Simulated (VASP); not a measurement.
# Li6ZrN (P4/mmm) in VASP: single point with PBE

Aim: the single point of Li6ZrN with PBE.

Program: VASP 6.6.1. These are calculated values, not measurements. Logs are shortened: lines on timing, memory, paths and dates and some standing lists are left out, and cuts for length are marked.

### Step 1. The cell of the first run

The structure is tetragonal, space group P4/mmm (No. 123). The conventional cell has a = 3.786 Å, b = 3.786 Å, c = 7.376 Å, α = 90.00°, β = 90.00°, γ = 90.00°. Within 3.1 Å of Li (site symmetry 4/mmm) lie 8 Li at 2.32 Å and 4 N at 2.68 Å. Li (site symmetry 4/mmm) has 4 Zr at 2.68 Å and 8 Li at 3.02 Å within 3.5 Å. Li (site symmetry 2mm) has 9 Li at 2.32 to 3.02 Å and 2 N at 2.32 Å and 2 Zr at 3.02 Å within 3.1 Å. Zr (site symmetry 4/mmm) has 12 Li at 2.68 to 3.02 Å within 3.5 Å. Within 3.1 Å of N (site symmetry 4/mmm) lie 12 Li at 2.32 to 2.68 Å.

The cell was generated, and may not be a known phase.

### Step 2. Single point, PBE

Contents of INCAR:

```
PREC = Accurate
ENCUT = 750
EDIFF = 1E-6
ISMEAR = 0
SIGMA = 0.2
LREAL = False
LASPH = True
NELM = 120
ALGO = Normal
ISIF = 2
LWAVE = False
LCHARG = False
GGA = PE
NBANDS = 28
GGA_COMPAT = False
```

Contents of KPOINTS:

```
regular mesh
0
Gamma
  4 4 3
```

Contents of POSCAR:

```
Li6ZrN
1.0
    3.7859511600      0.0000000000      0.0000000000
    0.0000000000      3.7859511600      0.0000000000
    0.0000000000      0.0000000000      7.3759074607
Li Zr N
6 1 1
Direct
    0.5000000000      0.5000000000      0.0000000000
    0.5000000000      0.5000000000      0.5000000000
    0.5000000000      0.0000000000      0.1814991042
    0.5000000000      0.0000000000      0.8185008958
    0.0000000000      0.5000000000      0.1814991042
    0.0000000000      0.5000000000      0.8185008958
    0.0000000000      0.0000000000      0.5000000000
    0.0000000000      0.0000000000      0.0000000000
```

Potentials or basis: VASP PAW PBE potentials, release 64 (Li_sv, Zr_sv, N).

On the command line:

```bash
$ cat potpaw_PBE.64/Li_sv/POTCAR potpaw_PBE.64/Zr_sv/POTCAR potpaw_PBE.64/N/POTCAR > POTCAR
$ mpirun -np 1 vasp_std > vasp.out
```

OUTCAR:

```text
PREC = Accurate
   ENCUT = 750
   EDIFF = 1E-6
   ISMEAR = 0
   LREAL = False
   LASPH = True
   NELM = 120
   ISIF = 2
   GGA = PE

 ion  position               nearest neighbor table
   1  0.500  0.500  0.000-   3 2.32   4 2.32   5 2.32   6 2.32   3 2.32   4 2.32   5 2.32   6 2.32

   2  0.500  0.500  0.500-   7 2.68   7 2.68   7 2.68   7 2.68
   3  0.500  0.000  0.181-   1 2.32   1 2.32   7 3.02   7 3.02
   4  0.500  0.000  0.819-   1 2.32   1 2.32   7 3.02   7 3.02
   5  0.000  0.500  0.181-   1 2.32   1 2.32   7 3.02   7 3.02
   6  0.000  0.500  0.819-   1 2.32   1 2.32   7 3.02   7 3.02
   7  0.000  0.000  0.500-   2 2.68   2 2.68   2 2.68   2 2.68   6 3.02   3 3.02   5 3.02   6 3.02
                             4 3.02   3 3.02   4 3.02   5 3.02
   8  0.000  0.000  0.000-

  LATTYP: Found a simple tetragonal cell.
 ALAT       =     3.7859511600
 C/A-ratio  =     1.9482310122

  Lattice vectors:

 A1 = (   3.7859511600,   0.0000000000,   0.0000000000)
 A2 = (   0.0000000000,   3.7859511600,   0.0000000000)
 A3 = (   0.0000000000,   0.0000000000,   7.3759074607)

Analysis of symmetry for initial positions (statically):
=====================================================================
 Subroutine PRICEL returns:
 Original cell was already a primitive cell.

 Routine SETGRP: Setting up the symmetry group for a
 simple tetragonal supercell.

 Subroutine GETGRP returns: Found 16 space group operations
 (whereof 16 operations were pure point group operations)
 out of a pool of 16 trial point group operations.

The static configuration has the point symmetry D_4h.

Analysis of symmetry for dynamics (positions and initial velocities):
=====================================================================
 Subroutine PRICEL returns:
 Original cell was already a primitive cell.

 Routine SETGRP: Setting up the symmetry group for a
 simple tetragonal supercell.

 Subroutine GETGRP returns: Found 16 space group operations
 (whereof 16 operations were pure point group operations)
 out of a pool of 16 trial point group operations.

The dynamic configuration has the point symmetry D_4h.

 Subroutine INISYM returns: Found 16 space group operations
 (whereof 16 operations are pure point group operations),
 and found     1 'primitive' translations

----------------------------------------------------------------------------------------

                                     Primitive cell

  volume of cell :     105.7220

  direct lattice vectors                    reciprocal lattice vectors
     3.785951160  0.000000000  0.000000000     0.264134416  0.000000000  0.000000000
     0.000000000  3.785951160  0.000000000     0.000000000  0.264134416  0.000000000
     0.000000000  0.000000000  7.375907461     0.000000000  0.000000000  0.135576538

  length of vectors
     3.785951160  3.785951160  7.375907461     0.264134416  0.264134416  0.135576538

  position of ions in fractional coordinates (direct lattice)
     0.500000000  0.500000000  0.000000000
     0.500000000  0.500000000  0.500000000
     0.500000000  0.000000000  0.181499104
     0.500000000  0.000000000  0.818500896
     0.000000000  0.500000000  0.181499104
     0.000000000  0.500000000  0.818500896
     0.000000000  0.000000000  0.500000000
     0.000000000  0.000000000  0.000000000

  ion indices of the primitive-cell ions
   primitive index   ion index
                 1           1
                 2           2
                 3           3
                 4           4
                 5           5
                 6           6
                 7           7
                 8           8

----------------------------------------------------------------------------------------

 KPOINTS: regular mesh

Automatic generation of k-mesh.
 Grid dimensions read from file:
 generate k-points for:    4    4    3

 Generating k-lattice:

  Cartesian coordinates                     Fractional coordinates (reciprocal lattice)
     0.066033604  0.000000000  0.000000000     0.250000000  0.000000000  0.000000000
     0.000000000  0.066033604  0.000000000     0.000000000  0.250000000  0.000000000
     0.000000000  0.000000000  0.045192179     0.000000000  0.000000000  0.333333333

  Length of vectors
     0.066033604  0.066033604  0.045192179

  Shift w.r.t. Gamma in fractional coordinates (k-lattice)
     0.000000000  0.000000000  0.000000000

 Subroutine IBZKPT returns following result:
 ===========================================

 Found     12 irreducible k-points:

 Following reciprocal coordinates:
            Coordinates               Weight
  0.000000  0.000000  0.000000      1.000000
  0.250000  0.000000  0.000000      4.000000
  0.500000  0.000000  0.000000      2.000000
  0.250000  0.250000  0.000000      4.000000
  0.500000  0.250000  0.000000      4.000000
  0.500000  0.500000  0.000000      1.000000
  0.000000  0.000000  0.333333      2.000000
  0.250000  0.000000  0.333333      8.000000
  0.500000  0.000000  0.333333      4.000000
  0.250000  0.250000  0.333333      8.000000
  0.500000  0.250000  0.333333      8.000000
  0.500000  0.500000  0.333333      2.000000
   k-points           NKPTS =     12   k-points in BZ     NKDIM =     12   number of bands    NBANDS=     28
   number of dos      NEDOS =    301   number of ions     NIONS =      8
   total plane-waves  NPLWV =  90720
   dimension x,y,z NGX =    36 NGY =   36 NGZ =   70
   dimension x,y,z NGXF=    72 NGYF=   72 NGZF=  140
   ions per type =               6   1   1
   NGX,Y,Z   is equivalent  to a cutoff of  15.81, 15.81, 15.78 a.u.
   NGXF,Y,Z  is equivalent  to a cutoff of  31.62, 31.62, 31.55 a.u.
 SYSTEM =  unknown system
   PREC   = accura    normal or accurate (medium, high low for compatibility)
   ISTART =      0    job   : 0-new  1-cont  2-samecut
   ICHARG =      2    charge: 1-file 2-atom 10-const
   ISPIN  =      1    spin polarized calculation?
   LNONCOLLINEAR =      F non collinear calculations
   LSORBIT =      F    spin-orbit coupling
   LASPH  =      T    aspherical Exc in radial PAW
   ENCUT  =  750.0 eV  55.12 Ry    7.42 a.u.   8.45  8.45 16.47*2*pi/ulx,y,z
   NELM   =    120;   NELMIN=  2; NELMDL= -5     # of ELM steps
   EDIFF  = 0.1E-05   stopping-criterion for ELM
   LREAL  =      F    real-space projection
[... 7 lines left out ...]
   TEBEG  =    0.0;   TEEND  =   0.0 temperature during run
   PSTRESS=    0.0 pullay stress
   NELECT =      35.0000    total number of electrons
   NUPDOWN=      -1.0000    fix difference up-down
   EMIN   =  10.00;   EMAX   =-10.00  energy-range for DOS
   EFERMI =   0.00;   METHOD = LEGACY
   ISMEAR =     0;   SIGMA  =   0.20  broadening in eV -4-tet -1-fermi 0-gaus
   EFERMI_NEDOS =   21; number of points for ismear=-14 and -15
   IALGO  =     38    algorithm
   IMIX   =      4    mixing-type and parameters
     AMIX     =   0.40;   BMIX     =  1.00
     AMIX_MAG =   1.60;   BMIX_MAG =  1.00
  volume/ion in A,a.u.               =      13.22        89.18
  Fermi-wavevector in a.u.,A,eV,Ry     =   1.132511  2.140135 17.450570  1.282581
  Thomas-Fermi vector in A             =   2.269212
   LORBIT       =      0    0 simple, 1 ext, 2 COOP (PROOUT), +10 PAW based schemes
   GGA     = PE    functional components
   LHFCALC =     F    Hartree Fock is set to
   AEXX    =    0.0000 exact exchange contribution
   IVDW    =     0    specifies the selected vdW correction
   LEPSILON=     F    determine dielectric tensor
   LRPA    =     F    only Hartree local field effects (RPA)
 non-spin polarized calculation
 Gauss-broadening in eV      SIGMA  =   0.20
  energy-cutoff  :      750.00
  volume of cell :      105.72
 maximum number of plane-waves:      4975
 NGX is ok and might be reduce to    36

 number of electron      35.0000005 magnetization

 Free energy of the ion-electron system (eV)
  ---------------------------------------------------
  ext. energy  EPLUGINS =         0.00000000
  ---------------------------------------------------
  free energy    TOTEN  =       -26.33238190 eV

  energy without entropy =      -26.24331095  energy(sigma->0) =      -26.28784642

 E-fermi :   4.1015     XC(G=0):  -9.1846

 val. band max:        4.0116983000   @ k =   0.2500   0.2500   0.0000
 cond. band min:       4.1190510665   @ k =   0.2500   0.0000   0.0000
 fundamental gap:      0.1073527665
 Fermi energy:         4.1015402574

 k-point     1 :       0.0000    0.0000    0.0000
  band No.  band energies     occupation
      1     -45.2488      2.00000
      2     -43.8001      2.00000
      3     -41.9811      2.00000
      4     -41.9719      2.00000
      5     -41.9317      2.00000
      6     -41.9189      2.00000
[... 20 lines left out ...]
     27      10.1404      0.00000
     28      10.2197      0.00000

 k-point     2 :       0.2500    0.0000    0.0000
  band No.  band energies     occupation
      1     -45.2453      2.00000
      2     -43.7987      2.00000
      3     -41.9744      2.00000
      4     -41.9639      2.00000
      5     -41.9395      2.00000
      6     -41.9264      2.00000
[... 20 lines left out ...]
     27      10.4539      0.00000
     28      11.1475      0.00000

 k-point     3 :       0.5000    0.0000    0.0000
  band No.  band energies     occupation
      1     -45.2417      2.00000
      2     -43.7972      2.00000
      3     -41.9589      2.00000
      4     -41.9560      2.00000
      5     -41.9449      2.00000
      6     -41.9449      2.00000
[... 20 lines left out ...]
     27      11.0345      0.00000
     28      11.5099      0.00000

 k-point     4 :       0.2500    0.2500    0.0000
  band No.  band energies     occupation
      1     -45.2421      2.00000
      2     -43.7972      2.00000
      3     -41.9698      2.00000
      4     -41.9581      2.00000
      5     -41.9451      2.00000
      6     -41.9316      2.00000
[... 20 lines left out ...]
     27       9.7308      0.00000
     28      10.7521      0.00000

 k-point     5 :       0.5000    0.2500    0.0000
  band No.  band energies     occupation
      1     -45.2390      2.00000
      2     -43.7958      2.00000
      3     -41.9586      2.00000
      4     -41.9572      2.00000
      5     -41.9446      2.00000
      6     -41.9446      2.00000
[... 20 lines left out ...]
     27       9.9354      0.00000
     28      10.6526      0.00000

 k-point     6 :       0.5000    0.5000    0.0000
  band No.  band energies     occupation
      1     -45.2363      2.00000
      2     -43.7944      2.00000
      3     -41.9584      2.00000
      4     -41.9584      2.00000
      5     -41.9443      2.00000
      6     -41.9443      2.00000
[... 20 lines left out ...]
     27      10.1212      0.00000
     28      10.7098      0.00000

 k-point     7 :       0.0000    0.0000    0.3333
  band No.  band energies     occupation
      1     -45.2488      2.00000
      2     -43.8001      2.00000
      3     -41.9813      2.00000
      4     -41.9717      2.00000
      5     -41.9317      2.00000
      6     -41.9189      2.00000
[... 20 lines left out ...]
     27       9.5890      0.00000
     28      10.1381      0.00000

 k-point     8 :       0.2500    0.0000    0.3333
  band No.  band energies     occupation
      1     -45.2453      2.00000
      2     -43.7986      2.00000
      3     -41.9745      2.00000
      4     -41.9637      2.00000
      5     -41.9395      2.00000
      6     -41.9264      2.00000
[... 20 lines left out ...]
     27       9.3375      0.00000
     28      10.6710      0.00000

 k-point     9 :       0.5000    0.0000    0.3333
  band No.  band energies     occupation
      1     -45.2417      2.00000
      2     -43.7972      2.00000
      3     -41.9590      2.00000
      4     -41.9559      2.00000
      5     -41.9449      2.00000
      6     -41.9448      2.00000
[... 20 lines left out ...]
     27      10.9086      0.00000
     28      11.0797      0.00000

 k-point    10 :       0.2500    0.2500    0.3333
  band No.  band energies     occupation
      1     -45.2421      2.00000
      2     -43.7972      2.00000
      3     -41.9698      2.00000
      4     -41.9580      2.00000
      5     -41.9451      2.00000
      6     -41.9316      2.00000
[... 20 lines left out ...]
     27      10.0403      0.00000
     28      10.8927      0.00000

 k-point    11 :       0.5000    0.2500    0.3333
  band No.  band energies     occupation
      1     -45.2390      2.00000
      2     -43.7958      2.00000
      3     -41.9587      2.00000
      4     -41.9571      2.00000
      5     -41.9446      2.00000
      6     -41.9446      2.00000
[... 20 lines left out ...]
     27       9.7901      0.00000
     28      10.3176      0.00000

 k-point    12 :       0.5000    0.5000    0.3333
  band No.  band energies     occupation
      1     -45.2363      2.00000
      2     -43.7944      2.00000
      3     -41.9583      2.00000
      4     -41.9583      2.00000
      5     -41.9443      2.00000
      6     -41.9443      2.00000
[... 20 lines left out ...]
     27      10.1140      0.00000
     28      10.1140      0.00000

------------------------ aborting loop because EDIFF is reached ----------------------------------------

  FORCE on cell =-STRESS in cart. coord.  units (eV):
  Direction    XX          YY          ZZ          XY          YZ          ZX
  --------------------------------------------------------------------------------------
  -------------------------------------------------------------------------------------
  Total       -0.0570977     -0.0570977      0.2344302      0.0000000      0.0000000      0.0000000
  in kB       -0.8652936     -0.8652936      3.5527011      0.0000000      0.0000000      0.0000000
  external PRESSURE =       0.6073713 kB  Pullay stress =       0.0000000 kB

 VOLUME and BASIS-vectors are now :
 -----------------------------------------------------------------------------
  energy-cutoff  :      750.00
  volume of cell :      105.72
      direct lattice vectors                 reciprocal lattice vectors
     3.785951160  0.000000000  0.000000000     0.264134416  0.000000000  0.000000000
     0.000000000  3.785951160  0.000000000     0.000000000  0.264134416  0.000000000
     0.000000000  0.000000000  7.375907461     0.000000000  0.000000000  0.135576538

 POSITION                                       TOTAL-FORCE (eV/Angst)
 -----------------------------------------------------------------------------------
      1.89298      1.89298      0.00000        -0.000000     -0.000000      0.000000
      1.89298      1.89298      3.68795        -0.000000     -0.000000      0.000000
      1.89298      0.00000      1.33872        -0.000000      0.000000     -0.006201
      1.89298      0.00000      6.03719         0.000000      0.000000      0.006201
      0.00000      1.89298      1.33872        -0.000000     -0.000000     -0.006201
      0.00000      1.89298      6.03719        -0.000000     -0.000000      0.006201
      0.00000      0.00000      3.68795        -0.000000     -0.000000      0.000000
      0.00000      0.00000      0.00000        -0.000000     -0.000000      0.000000
 -----------------------------------------------------------------------------------
    total drift:                                0.000000      0.000000      0.000000

  FREE ENERGIE OF THE ION-ELECTRON SYSTEM (eV)
  ---------------------------------------------------
  free  energy   TOTEN  =       -26.3323818969 eV

  energy  without entropy=      -26.2433109515  energy(sigma->0) =      -26.28784642
```

Run time: 85 s. Hardware: 1 thread of Intel Xeon (Emerald Rapids), shared host; peak memory 0.31 GiB.

What came out:

| Property | Result |
| --- | --- |
| Free energy | -26.3324 eV |
| Pressure | 0.1 GPa |
| Largest force | 0.006 eV/Å |
| Band gap on the k mesh | zero (an odd number of electrons rules out a gap without spin polarisation) |

Forces on the atoms (eV/Å):
```
Li   0.000  0.000  0.000
Li   0.000  0.000  0.000
Li   0.000  0.000 -0.006
Li   0.000  0.000  0.006
Li   0.000  0.000 -0.006
Li   0.000  0.000  0.006
Zr   0.000  0.000  0.000
N    0.000  0.000  0.000
```

Caveat: the k points lie up to 0.41 Å⁻¹ apart, too coarse for converged energies and pressures of a metal.

The gap in the log of VASP goes by the Fermi energy; the results here count the filled bands.